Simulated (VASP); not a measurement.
Runs of VASP 6.6.1 on AgCl. It takes space group Fm-3m (No. 225, cubic). Conventional cell: a = 5.470 Å, b = 5.470 Å, c = 5.470 Å, α = 90.00°, β = 90.00°, γ = 90.00°. Within 3.6 Å of Ag (site symmetry m-3m) lie 6 Cl at 2.73 Å. Cl (site symmetry m-3m) has 6 Ag at 2.73 Å within 3.6 Å. 

```tsv
level	k mesh	screening parameter	gap on the mesh (eV)	pressure (GPa)
PBE-based screened hybrid with 25 % exact exchange	4 × 4 × 4	0.3 1/Å	2.16	3.7
PBE-based screened hybrid with 25 % exact exchange	4 × 4 × 4	0.1 1/Å	(a)	3.4
PBE-based screened hybrid with 25 % exact exchange	4 × 4 × 4	0.6 1/Å	1.66	3.9
PBE-based screened hybrid with 25 % exact exchange	4 × 4 × 4	0.2 1/Å	(b)	3.6
PBE-based screened hybrid with 25 % exact exchange	4 × 4 × 4	0.4 1/Å	1.96	3.7
PBE0	6 × 6 × 6	-	3.08	3.3
PBE-based screened hybrid with 25 % exact exchange	4 × 4 × 4	0.15 1/Å	2.56	3.5
```

Alike in all rows: task single point; potentials or basis VASP PAW PBE potentials, release 64 (Ag, Cl); no spin polarisation; cell as given; cutoff (eV) 520; smearing fermi-dirac 0.05 eV.

Problem. Fill in the values left out.

Solution. (a) 2.74; (b) 2.41.

Caveats: some runs use coarse meshes; the PAW data sets were made with another functional, which shifts forces and pressure a little; the cell stands under pressure (at least some runs).

A k mesh can miss the band edges, and the runs leave out spin-orbit coupling on Ag.

Time and hardware: 7 timed runs behind this (inputs of 2 atoms) took 4.6 to 96 min of wall time each (median 5.7 min), on one MPI rank of Intel Xeon 8259CL or Intel Xeon Platinum 8259CL (Skylake/Cascade Lake). For example: PBE0 single point, 96 min. Launch command: `mpirun -np 1 vasp_std > vasp.out`. The hosts were shared, so the times are rough.
